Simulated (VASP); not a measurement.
Wanted: the native input for a VASP 6.6.1 run.

| Property | Result |
| --- | --- |
| Task | single point |
| Functional | PBEsol |
| Potentials or basis | VASP PAW PBE potentials, release 64 (S, Mo_sv) |
| Cutoff | 520 eV |
| k mesh | 12 × 12 × 1 |
| Occupations | gaussian, width 0.01 eV |
| Spin | no spin polarisation |
| Dipole correction | no |
| Further INCAR settings | ALGO = Normal; EDIFF = 1e-07; NBANDS = 20 |

The structure of MoS2 lies in POSCAR:

```
MoS2
1.0
    3.1600000000      0.0000000000      0.0000000000
   -1.5800000000      2.7366402760      0.0000000000
    0.0000000000      0.0000000000     18.1200000000
S Mo
2 1
Direct
    0.3333333333      0.6666666667      0.4139072848
    0.3333333333      0.6666666667      0.5860927152
    0.6666666667      0.3333333333      0.5000000000
```

These files were run (other wordings do the same):

INCAR

```
SYSTEM = MoS2
  ALGO = Normal
  EDIFF = 1E-7
  ENCUT = 520
  GGA = PS
  ISIF = 2
  ISMEAR = 0
  LASPH = .TRUE.
  LCHARG = .FALSE.
  LREAL = .FALSE.
  LWAVE = .FALSE.
  NBANDS = 20
  NELM = 80
  PREC = Accurate
  SIGMA = 0.01
```

KPOINTS

```
k-points
0
G
  12 12 1
  0 0 0
```

Potentials or basis: VASP PAW PBE potentials, release 64 (S, Mo_sv).

Launch:

```sh
$ cat potpaw_PBE.64/S/POTCAR potpaw_PBE.64/Mo_sv/POTCAR > POTCAR
$ mpirun -np 1 vasp_std > vasp.out
```

Results of the run:

* Largest force: 0.157 eV/Å
* Band gap on the k mesh: 1.75 eV

Caveat: the PAW data sets were made with another functional, which shifts forces and pressure a little.

Wall time 2.9 min on 1 thread of Intel Xeon 8259CL, on a shared host, peak memory 0.24 GiB.
